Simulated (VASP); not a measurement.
# BaO (Fm-3m) in VASP: further runs

BaO is run at these levels: PBE; tasks: single point.

Program: VASP 6.6.1. These are calculated values, not measurements. Logs are shortened: lines on timing, memory, paths and dates and some standing lists are left out, and cuts for length are marked.

## Step 1: The cell of the first run

The structure is cubic, space group Fm-3m (No. 225). Conventional cell: a = 5.500 Å, b = 5.500 Å, c = 5.500 Å, α = 90.00°, β = 90.00°, γ = 90.00°. Ba (site symmetry m-3m) has 6 O at 2.75 Å within 3.6 Å. Within 3.6 Å of O (site symmetry m-3m) lie 6 Ba at 2.75 Å.

## Step 2: Single point, PBE

File INCAR:

```
SYSTEM = BaO
  PREC = Accurate
  ENCUT = 600
  EDIFF = 1E-6
  ISMEAR = 0
  SIGMA = 0.02
  LREAL = .False.
  LASPH = .True.
  NELM = 120
  ALGO = Normal
  ISIF = 2
  LWAVE = .False.
  LCHARG = .False.
  GGA = PE
  NBANDS = 15
  GGA_COMPAT = .False.
```

File KPOINTS:

```
regular mesh
0
Gamma
  8 8 8
  0 0 0
```

File POSCAR:

```
BaO
1.0
    0.0000000000      2.7500000000      2.7500000000
    2.7500000000      0.0000000000      2.7500000000
    2.7500000000      2.7500000000      0.0000000000
Ba O
1 1
Direct
    0.0000000000      0.0000000000      0.0000000000
    0.5000000000      0.5000000000      0.5000000000
```

Potentials or basis: VASP PAW PBE potentials, release 64 (Ba_sv, O).

Started as:

```console
$ cat potpaw_PBE.64/Ba_sv/POTCAR potpaw_PBE.64/O/POTCAR > POTCAR
$ mpirun -np 1 vasp_std > vasp.out
```

OUTCAR:

```text
SYSTEM = BaO
   PREC = Accurate
   ENCUT = 600
   EDIFF = 1E-6
   ISMEAR = 0
   LREAL = .False.
   LASPH = .True.
   NELM = 120
   ISIF = 2
   GGA = PE

 ion  position               nearest neighbor table
   1  0.000  0.000  0.000-   2 2.75   2 2.75   2 2.75   2 2.75   2 2.75   2 2.75
   2  0.500  0.500  0.500-   1 2.75   1 2.75   1 2.75   1 2.75   1 2.75   1 2.75

  LATTYP: Found a face centered cubic cell.
 ALAT       =     5.5000000000

  Lattice vectors:

 A1 = (   0.0000000000,   2.7500000000,   2.7500000000)
 A2 = (   2.7500000000,   0.0000000000,   2.7500000000)
 A3 = (   2.7500000000,   2.7500000000,   0.0000000000)

Analysis of symmetry for initial positions (statically):
=====================================================================
 Subroutine PRICEL returns:
 Original cell was already a primitive cell.

 Routine SETGRP: Setting up the symmetry group for a
 face centered cubic supercell.

 Subroutine GETGRP returns: Found 48 space group operations
 (whereof 48 operations were pure point group operations)
 out of a pool of 48 trial point group operations.

The static configuration has the point symmetry O_h .

Analysis of symmetry for dynamics (positions and initial velocities):
=====================================================================
 Subroutine PRICEL returns:
 Original cell was already a primitive cell.

 Routine SETGRP: Setting up the symmetry group for a
 face centered cubic supercell.

 Subroutine GETGRP returns: Found 48 space group operations
 (whereof 48 operations were pure point group operations)
 out of a pool of 48 trial point group operations.

The dynamic configuration has the point symmetry O_h .

 Subroutine INISYM returns: Found 48 space group operations
 (whereof 48 operations are pure point group operations),
 and found     1 'primitive' translations

----------------------------------------------------------------------------------------

                                     Primitive cell

  volume of cell :      41.5938

  direct lattice vectors                    reciprocal lattice vectors
     0.000000000  2.750000000  2.750000000    -0.181818182  0.181818182  0.181818182
     2.750000000  0.000000000  2.750000000     0.181818182 -0.181818182  0.181818182
     2.750000000  2.750000000  0.000000000     0.181818182  0.181818182 -0.181818182

  length of vectors
     3.889087297  3.889087297  3.889087297     0.314918329  0.314918329  0.314918329

  position of ions in fractional coordinates (direct lattice)
     0.000000000  0.000000000  0.000000000
     0.500000000  0.500000000  0.500000000

  ion indices of the primitive-cell ions
   primitive index   ion index
                 1           1
                 2           2

----------------------------------------------------------------------------------------

 KPOINTS: regular mesh

Automatic generation of k-mesh.
 Grid dimensions read from file:
 generate k-points for:    8    8    8

 Generating k-lattice:

  Cartesian coordinates                     Fractional coordinates (reciprocal lattice)
    -0.022727273  0.022727273  0.022727273     0.125000000  0.000000000  0.000000000
     0.022727273 -0.022727273  0.022727273     0.000000000  0.125000000  0.000000000
     0.022727273  0.022727273 -0.022727273     0.000000000  0.000000000  0.125000000

  Length of vectors
     0.039364791  0.039364791  0.039364791

  Shift w.r.t. Gamma in fractional coordinates (k-lattice)
     0.000000000  0.000000000  0.000000000

 Subroutine IBZKPT returns following result:
 ===========================================

 Found     29 irreducible k-points:

 Following reciprocal coordinates:
            Coordinates               Weight
  0.000000  0.000000  0.000000      1.000000
  0.125000  0.000000  0.000000      8.000000
  0.250000  0.000000  0.000000      8.000000
  0.375000  0.000000  0.000000      8.000000
  0.500000  0.000000  0.000000      4.000000
  0.125000  0.125000  0.000000      6.000000
[... 16 lines left out ...]
  0.500000  0.250000  0.125000     48.000000
 -0.375000  0.250000  0.125000     24.000000
 [... further k-points ...]
   k-points           NKPTS =     29   k-points in BZ     NKDIM =     29   number of bands    NBANDS=     15
   number of dos      NEDOS =    301   number of ions     NIONS =      2
   total plane-waves  NPLWV =  32768
   dimension x,y,z NGX =    32 NGY =   32 NGZ =   32
   dimension x,y,z NGXF=    64 NGYF=   64 NGZF=   64
   ions per type =               1   1
   NGX,Y,Z   is equivalent  to a cutoff of  13.68, 13.68, 13.68 a.u.
   NGXF,Y,Z  is equivalent  to a cutoff of  27.36, 27.36, 27.36 a.u.
 SYSTEM =  BaO
   PREC   = accura    normal or accurate (medium, high low for compatibility)
   ISTART =      0    job   : 0-new  1-cont  2-samecut
   ICHARG =      2    charge: 1-file 2-atom 10-const
   ISPIN  =      1    spin polarized calculation?
   LNONCOLLINEAR =      F non collinear calculations
   LSORBIT =      F    spin-orbit coupling
   LASPH  =      T    aspherical Exc in radial PAW
   ENCUT  =  600.0 eV  44.10 Ry    6.64 a.u.   7.77  7.77  7.77*2*pi/ulx,y,z
   NELM   =    120;   NELMIN=  2; NELMDL= -5     # of ELM steps
   EDIFF  = 0.1E-05   stopping-criterion for ELM
   LREAL  =      F    real-space projection
   EDIFFG = 0.1E-04   stopping-criterion for IOM
   NSW    =      0    number of steps for IOM
   IBRION =     -1    ionic relax: 0-MD 1-quasi-New 2-CG
   NFREE  =      0    steps in history (QN), initial steepest desc. (CG)
   ISIF   =      2    stress and relaxation
   ISYM   =      2    0-nonsym 1-usesym 2-fastsym
   POTIM  = 0.5000    time-step for ionic-motion
   TEBEG  =    0.0;   TEEND  =   0.0 temperature during run
   PSTRESS=    0.0 pullay stress
   NELECT =      16.0000    total number of electrons
   NUPDOWN=      -1.0000    fix difference up-down
   EMIN   =  10.00;   EMAX   =-10.00  energy-range for DOS
   EFERMI =   0.00;   METHOD = LEGACY
   ISMEAR =     0;   SIGMA  =   0.02  broadening in eV -4-tet -1-fermi 0-gaus
   EFERMI_NEDOS =   21; number of points for ismear=-14 and -15
   IALGO  =     38    algorithm
   IMIX   =      4    mixing-type and parameters
     AMIX     =   0.40;   BMIX     =  1.00
     AMIX_MAG =   1.60;   BMIX_MAG =  1.00
  volume/ion in A,a.u.               =      20.80       140.34
  Fermi-wavevector in a.u.,A,eV,Ry     =   1.190617  2.249940 19.287200  1.417569
  Thomas-Fermi vector in A             =   2.326698
   LORBIT       =      0    0 simple, 1 ext, 2 COOP (PROOUT), +10 PAW based schemes
   GGA     = PE    functional components
   LHFCALC =     F    Hartree Fock is set to
   AEXX    =    0.0000 exact exchange contribution
   IVDW    =     0    specifies the selected vdW correction
   LEPSILON=     F    determine dielectric tensor
   LRPA    =     F    only Hartree local field effects (RPA)
 non-spin polarized calculation
 Gauss-broadening in eV      SIGMA  =   0.02
  energy-cutoff  :      600.00
  volume of cell :       41.59
 maximum number of plane-waves:      1411
   NGX = 15   NGY = 15   NGZ = 15

 number of electron      15.9999997 magnetization

 Free energy of the ion-electron system (eV)
  ---------------------------------------------------
  ext. energy  EPLUGINS =         0.00000000
  ---------------------------------------------------
  free energy    TOTEN  =       -11.77217404 eV

  energy without entropy =      -11.77217404  energy(sigma->0) =      -11.77217404

 E-fermi :   2.1959     XC(G=0):  -9.7179

 val. band max:        2.0288344143   @ k =   0.5000   0.5000   0.0000
 cond. band min:       3.9287392555   @ k =   0.5000   0.5000   0.0000
 fundamental gap:      1.8999048412
 Fermi energy:         2.1958871895

 k-point     1 :       0.0000    0.0000    0.0000
  band No.  band energies     occupation
      1     -23.8904      2.00000
      2     -13.0549      2.00000
      3      -8.3594      2.00000
      4      -8.3594      2.00000
      5      -8.3594      2.00000
      6       1.6287      2.00000
      7       1.6287      2.00000
      8       1.6287      2.00000
      9       5.6629      0.00000
     10       6.6954      0.00000
     11       6.6954      0.00000
     12       6.6954      0.00000
     13       9.0154      0.00000
     14       9.0154      0.00000
     15      12.0137      0.00000

 k-point     2 :       0.1250    0.0000    0.0000
  band No.  band energies     occupation
      1     -23.8509      2.00000
      2     -13.1690      2.00000
      3      -8.3966      2.00000
      4      -8.3784      2.00000
      5      -8.3784      2.00000
      6       1.2890      2.00000
      7       1.4206      2.00000
      8       1.4206      2.00000
      9       6.2927      0.00000
     10       6.5936      0.00000
     11       6.9922      0.00000
     12       6.9922      0.00000
     13       9.4285      0.00000
     14       9.4285      0.00000
     15      12.9909      0.00000

 k-point     3 :       0.2500    0.0000    0.0000
  band No.  band energies     occupation
      1     -23.7532      2.00000
      2     -13.4451      2.00000
      3      -8.4795      2.00000
      4      -8.4232      2.00000
      5      -8.4232      2.00000
      6       0.6506      2.00000
      7       0.9780      2.00000
      8       0.9780      2.00000
      9       6.4839      0.00000
     10       7.7957      0.00000
     11       7.7957      0.00000
     12       7.9267      0.00000
     13      10.4501      0.00000
     14      10.4501      0.00000
     15      15.1075      0.00000
[... 343 lines left out ...]
 k-point    23 :       0.5000    0.2500    0.1250
  band No.  band energies     occupation
      1     -23.6025      2.00000
      2     -13.6108      2.00000
      3      -9.0028      2.00000
      4      -8.8611      2.00000
      5      -8.4822      2.00000
      6       0.5180      2.00000
      7       0.7724      2.00000
      8       1.4286      2.00000
      9       6.1429      0.00000
     10       8.0712      0.00000
     11       9.4718      0.00000
     12       9.6067      0.00000
     13      11.6591      0.00000
     14      13.1557      0.00000
     15      14.9728      0.00000

 k-point    24 :      -0.3750    0.2500    0.1250
  band No.  band energies     occupation
      1     -23.5686      2.00000
      2     -13.6632      2.00000
      3      -9.0218      2.00000
      4      -9.0194      2.00000
      5      -8.4724      2.00000
      6       0.4064      2.00000
      7       1.0459      2.00000
      8       1.1069      2.00000
      9       6.8872      0.00000
     10       7.5035      0.00000
     11       9.9579      0.00000
     12       9.9950      0.00000
     13      12.2334      0.00000
     14      13.9445      0.00000
     15      14.3327      0.00000

 [... further k-points ...]
[... 5 lines left out ...]
  --------------------------------------------------------------------------------------
  -------------------------------------------------------------------------------------
  Total        1.2480367      1.2480367      1.2480367     -0.0000000     -0.0000000      0.0000000
  in kB       48.0739567     48.0739567     48.0739567     -0.0000000     -0.0000000      0.0000000
  external PRESSURE =      48.0739567 kB  Pullay stress =       0.0000000 kB

 VOLUME and BASIS-vectors are now :
 -----------------------------------------------------------------------------
  energy-cutoff  :      600.00
  volume of cell :       41.59
      direct lattice vectors                 reciprocal lattice vectors
     0.000000000  2.750000000  2.750000000    -0.181818182  0.181818182  0.181818182
     2.750000000  0.000000000  2.750000000     0.181818182 -0.181818182  0.181818182
     2.750000000  2.750000000  0.000000000     0.181818182  0.181818182 -0.181818182

 POSITION                                       TOTAL-FORCE (eV/Angst)
 -----------------------------------------------------------------------------------
      0.00000      0.00000      0.00000         0.000000     -0.000000      0.000000
      2.75000      2.75000      2.75000        -0.000000      0.000000     -0.000000
 -----------------------------------------------------------------------------------
    total drift:                                0.000000     -0.000000      0.000000

  FREE ENERGIE OF THE ION-ELECTRON SYSTEM (eV)
  ---------------------------------------------------
  free  energy   TOTEN  =       -11.7721740369 eV

  energy  without entropy=      -11.7721740369  energy(sigma->0) =      -11.77217404
```

Run time: 14 s. Hardware: 1 thread of Intel Xeon Platinum 8488C (Sapphire Rapids), shared host; peak memory 0.18 GiB.

Results:

| Property | Result |
| --- | --- |
| Free energy | -11.7722 eV |
| Pressure | 4.8 GPa |
| Band gap on the k mesh | 1.90 eV, direct |

Levels at points of the mesh, in eV from the valence-band top:
```tsv
k point	band 5	band 6	band 7	band 8	band 9	band 10	band 11	band 12
(0.00, 0.00, 0.00)	-10.39	-0.40	-0.40	-0.40	3.63	4.67	4.67	4.67
(0.50, 0.00, 0.00)	-10.51	-2.08	-1.58	-1.58	4.94	7.21	7.21	8.30
(0.50, 0.50, 0.00)	-11.01	-0.19	-0.19	0.00	1.90	6.05	8.98	9.52
```

Caveat: spin-orbit coupling is left out, which moves the levels of the heavy elements.

## Step 3: Single point, PBE

File INCAR:

```
  PREC = Accurate
  ENCUT = 600
  EDIFF = 1E-6
  ISMEAR = 0
  SIGMA = 0.020999999999999998
  LREAL = F
  LASPH = T
  NELM = 120
  ALGO = Normal
  ISIF = 2
  LWAVE = F
  LCHARG = F
  GGA = PE
  NBANDS = 15
  GGA_COMPAT = F
```

File KPOINTS:

```
regular mesh
0
Gamma
  8 8 8
```

POSCAR is that of step 2.

Potentials or basis: VASP PAW PBE potentials, release 64 (Ba_sv, O).

Started as:

```console
$ cat potpaw_PBE.64/Ba_sv/POTCAR potpaw_PBE.64/O/POTCAR > POTCAR
$ mpirun -np 1 vasp_std > vasp.out
```

Wall time 18 s (1 thread of Intel Xeon Platinum 8488C (Sapphire Rapids), shared host); peak memory 0.18 GiB.

Results (log left out):

```
Free energy            : -11.7722 eV
Pressure               : 4.8 GPa
Band gap on the k mesh : 1.90 eV, direct
```

Levels at points of the mesh, in eV from the valence-band top:
```
           k point  band 6  band 7  band 8  band 9  band 10  band 11
(0.00, 0.00, 0.00)   -0.40   -0.40   -0.40    3.63     4.67     4.67
(0.50, 0.00, 0.00)   -2.08   -1.58   -1.58    4.94     7.21     7.21
(0.50, 0.50, 0.00)   -0.19   -0.19    0.00    1.90     6.05     8.98
```

Caveat: spin-orbit coupling is left out, which moves the levels of the heavy elements.

## Step 4: Single point, PBE

File INCAR:

```
SYSTEM = BaO
PREC = Accurate
ENCUT = 600
EDIFF = 1E-6
ISMEAR = 0
SIGMA = 0.022
LREAL = .False.
LASPH = .True.
NELM = 120
ALGO = Normal
ISIF = 2
LWAVE = .False.
LCHARG = .False.
GGA = PE
NBANDS = 15
GGA_COMPAT = .False.
```

File KPOINTS:

```
regular mesh
0
Gamma
  8 8 8
  0 0 0
```

POSCAR is that of step 3.

Started as:

```console
$ cat potpaw_PBE.64/Ba_sv/POTCAR potpaw_PBE.64/O/POTCAR > POTCAR
$ mpirun -np 1 vasp_std > vasp.out
```

Wall time 19 s (1 thread of Intel Xeon Platinum 8488C (Sapphire Rapids), shared host); peak memory 0.18 GiB.

It converged, with:

```
Free energy            : -11.7722 eV
Pressure               : 4.8 GPa
Band gap on the k mesh : 1.90 eV, direct
```

Levels at points of the mesh, in eV from the valence-band top:
```tsv
k point	band 4	band 5	band 6	band 7	band 8	band 9	band 10	band 11	band 12	band 13
(0.00, 0.00, 0.00)	-10.39	-10.39	-0.40	-0.40	-0.40	3.63	4.67	4.67	4.67	6.99
(0.50, 0.00, 0.00)	-10.51	-10.51	-2.08	-1.58	-1.58	4.94	7.21	7.21	8.30	10.65
(0.50, 0.50, 0.00)	-11.01	-11.01	-0.19	-0.19	0.00	1.90	6.05	8.98	9.52	9.85
```

Caveat: spin-orbit coupling is left out, which moves the levels of the heavy elements.

## Step 5: Summary

```tsv
smearing	gap on the mesh (eV)	pressure (GPa)
gaussian 0.02 eV	1.90	4.8
gaussian 0.021 eV	1.90	4.8
gaussian 0.022 eV	1.90	4.8
```

Alike in all rows: task single point; level PBE; potentials or basis VASP PAW PBE potentials, release 64 (Ba_sv, O); no spin polarisation; cell as given; k mesh 8 × 8 × 8; cutoff (eV) 600.

On the cell as given the gap runs from 1.90 eV (PBE) to 1.90 eV (PBE).

Caveats: spin-orbit coupling is left out, which moves the levels of the heavy elements.

Total energies depend on the potentials used, so only differences within one code and one set of settings carry meaning.
